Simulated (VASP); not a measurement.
Write the native input for VASP 6.6.1 that does the following.

```
Task                   : single point
Functional             : PBE
Dispersion             : D3(BJ)
Potentials or basis    : VASP PAW PBE potentials, release 64 (Si, C)
Cutoff                 : 600 eV
k mesh                 : 2 × 2 × 2
Occupations            : fermi-dirac, width 0.02 eV
Spin                   : no spin polarisation
Dipole correction      : no
Further INCAR settings : ALGO = Normal; EDIFF = 1e-06; NBANDS = 46
```

The structure of SiC lies in POSCAR:

```
SiC
1.0
    0.0000000000      4.3580000000      4.3580000000
    4.3580000000      0.0000000000      4.3580000000
    4.3580000000      4.3580000000      0.0000000000
Si C
8 8
Direct
    0.0000000000      0.0000000000      0.0000000000
    0.0000000000      0.0000000000      0.5000000000
    0.0000000000      0.5000000000      0.0000000000
    0.0000000000      0.5000000000      0.5000000000
    0.5000000000      0.0000000000      0.0000000000
    0.5000000000      0.0000000000      0.5000000000
    0.5000000000      0.5000000000      0.0000000000
    0.5000000000      0.5000000000      0.5000000000
    0.1250000000      0.1250000000      0.1250000000
    0.1250000000      0.1250000000      0.6250000000
    0.1250000000      0.6250000000      0.1250000000
    0.1250000000      0.6250000000      0.6250000000
    0.6250000000      0.1250000000      0.1250000000
    0.6250000000      0.1250000000      0.6250000000
    0.6250000000      0.6250000000      0.1250000000
    0.6250000000      0.6250000000      0.6250000000
```

These files were run (other wordings do the same):

INCAR

```
SYSTEM = SiC
PREC = Accurate
ENCUT = 600
EDIFF = 1E-6
ISMEAR = -1
SIGMA = 0.02
LREAL = .False.
LASPH = .True.
NELM = 120
ALGO = Normal
ISIF = 2
LWAVE = .False.
LCHARG = .False.
GGA = PE
IVDW = 12
NBANDS = 46
GGA_COMPAT = .False.
```

KPOINTS

```
Automatic mesh
0
Gamma
  2 2 2
  0 0 0
```

Potentials or basis: VASP PAW PBE potentials, release 64 (Si, C).

Run with:

```sh
$ cat potpaw_PBE.64/Si/POTCAR potpaw_PBE.64/C/POTCAR > POTCAR
$ mpirun -np 1 vasp_std > vasp.out
```

Results of the run:

- Pressure: -1.2 GPa
- Band gap on the k mesh: 1.31 eV
- Dispersion energy per atom: -0.301 eV

Caveat: the k points lie up to 0.62 Å⁻¹ apart; three body term missing.

Wall time 43 s on 1 thread of AMD EPYC 7R13 Processor (Zen 3), on a shared host, peak memory 0.31 GiB.
